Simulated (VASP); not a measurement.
Input of a VASP 6.6.1 run:

The input INCAR:

```
SYSTEM = CdSe
  ALGO = Normal
  EDIFF = 1E-6
  ENCUT = 500
  GGA = PE
  GGA_COMPAT = .FALSE.
  ISIF = 2
  ISMEAR = 0
  LASPH = .TRUE.
  LCHARG = .TRUE.
  LELF = .TRUE.
  LREAL = .FALSE.
  LVHAR = .TRUE.
  LWAVE = .FALSE.
  NBANDS = 16
  NELM = 120
  PREC = Accurate
  SIGMA = 0.02
```

The input KPOINTS:

```
k-points
0
G
  10 10 10
  0 0 0
```

File POSCAR:

```
CdSe
1.0
    0.0000000000      3.0984842781      3.0984842781
    3.0984842781      0.0000000000      3.0984842781
    3.0984842781      3.0984842781      0.0000000000
Cd Se
1 1
Direct
    0.0000000000      0.0000000000      0.0000000000
    0.2500000000      0.2500000000      0.2500000000
```

Potentials or basis: VASP PAW PBE potentials, release 64 (Cd, Se).

The run is started by

```console
$ cat potpaw_PBE.64/Cd/POTCAR potpaw_PBE.64/Se/POTCAR > POTCAR
$ mpirun -np 1 vasp_std > vasp.out
```

Task: Estimate the pressure.

Result: 0.2 GPa.

Task: Estimate the band gap on the k mesh.

Result: 0.49 eV.

Caveat: semilocal functionals underestimate gaps, and a narrow one can read as zero.

Timing: the PBE single point behind this (2 atoms in its input) took 22 s on one MPI rank of Intel Xeon 8481C. The host was shared, so the time is rough.
